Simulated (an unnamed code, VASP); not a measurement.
TaN: VASP beside the unnamed code

POSCAR

```
TaN
1.0
    0.0000000000      2.2113230000      2.2113230000
    2.2113230000      0.0000000000      2.2113230000
    2.2113230000      2.2113230000      0.0000000000
Ta N
1 1
Direct
    0.5000000000      0.5000000000      0.5000000000
    0.0000000000      0.0000000000      0.0000000000
```

INCAR.step1

```
SYSTEM = TaN
  PREC = Accurate
  ENCUT = 1460
  ISMEAR = -1
  SIGMA = 0.05
  LREAL = .False.
  LASPH = .True.
  NELM = 200
  LMAXMIX = 4
  LDAU = .True.
  LDAUTYPE = 2
  LDAUL = 2 -1
  LDAUU = 1 0
  LDAUJ = 0 0
  NBANDS = 16
  GGA = PE
  ALGO = Normal
  EDIFF = 1E-5
  LWAVE = .True.
  LCHARG = .False.
  GGA_COMPAT = .False.
```

Contents of INCAR.step2:

```
SYSTEM = TaN
  PREC = Accurate
  ENCUT = 1460
  EDIFF = 1E-6
  ISMEAR = -1
  SIGMA = 0.05
  LREAL = .False.
  LASPH = .True.
  NELM = 200
  ALGO = Normal
  ISIF = 2
  LWAVE = .False.
  LCHARG = .False.
  LMAXMIX = 4
  LDAU = .True.
  LDAUTYPE = 2
  LDAUL = 2 -1
  LDAUU = 1 0
  LDAUJ = 0 0
  LDAUPRINT = 1
  METAGGA = R2SCAN
  LMIXTAU = .True.
  NBANDS = 16
  ISTART = 1
  GGA_COMPAT = .False.
```

KPOINTS

```
regular mesh
0
Gamma
  10 10 10
  0 0 0
```

Contents of input.yaml:

```yaml
crystal:
  lattice:
    - [0.0, 2.211323, 2.211323]
    - [2.211323, 0.0, 2.211323]
    - [2.211323, 2.211323, 0.0]
  atoms:
    - { symbol: Ta, position: [0.5, 0.5, 0.5] }
    - { symbol: "N", position: [0.0, 0.0, 0.0] }
hamiltonian:
  xc: r2scan
  pseudopotentials: { kind: paw }
  hubbard: { sites: [{ species: Ta, l: d, u_eff: 1.0 }] }
kpoints:
  mp_grid: { grid: [10, 10, 10] }
scf:
  occupations: { method: fermi_dirac, width: 0.05 }
  n_extra_bands: 6
output:
  forces: true
  stress: true
  eigenvalues: true
  dos: { projected: true, de: 0.05, nscf_kmesh: { grid: [15, 15, 15] } }
  write_density: true
  write_potential: true
  elf: true
  volumetric_format: npy
```

Alike in both runs: functional r2SCAN; k mesh 10 × 10 × 10; occupations fermi-dirac, width 0.05 eV; no spin polarisation; Hubbard terms Ta d U = 1.0 eV.

|  | VASP | unnamed code |
| --- | --- | --- |
| version | VASP 6.6.1 | unnamed code |
| potentials or method | VASP PAW PBE potentials, release 64 (Ta_sv_GW, N_h) | unnamed-code PAW |
| plane-wave cutoff (eV) | 1460 | 500 |
| valence electrons in the cell | 18 | 18 |
| task | single point | projected density of states |

```tsv
	VASP	unnamed code	unnamed code less VASP
gap on the k mesh at the Fermi level (eV)	none	none	-
pressure (GPa)	-3.6	-5.3	-1.74
```

VASP's potentials were made for PBE, not for r2SCAN. The programs project onto different local orbitals, so the same U acts differently, and such runs can settle in different states. A gap of «none» marks a metal or a gap that the smearing closes.

Spin-orbit coupling is off throughout.

Time and hardware:

|  | VASP | unnamed code |
| --- | --- | --- |
| wall time | not given | 3 s |
| run on | 1 core | 2 threads |
| processor | AMD EPYC 7R43 (Zen 3) | Intel Xeon Platinum 8375C (Ice Lake) |
| launch command | `mpirun -np 1 vasp_std > vasp.out` | `dft run input.yaml --threads 2 --pin off --max-ram 5632MiB --backend cpu --events-out ev --progress --plain --runs-dir out` |

Each time is that of a single run on a host shared with other jobs, which can slow it. A run may also have computed things that aren't shown. The unnamed code was a development build. These times show the scale of the cost.
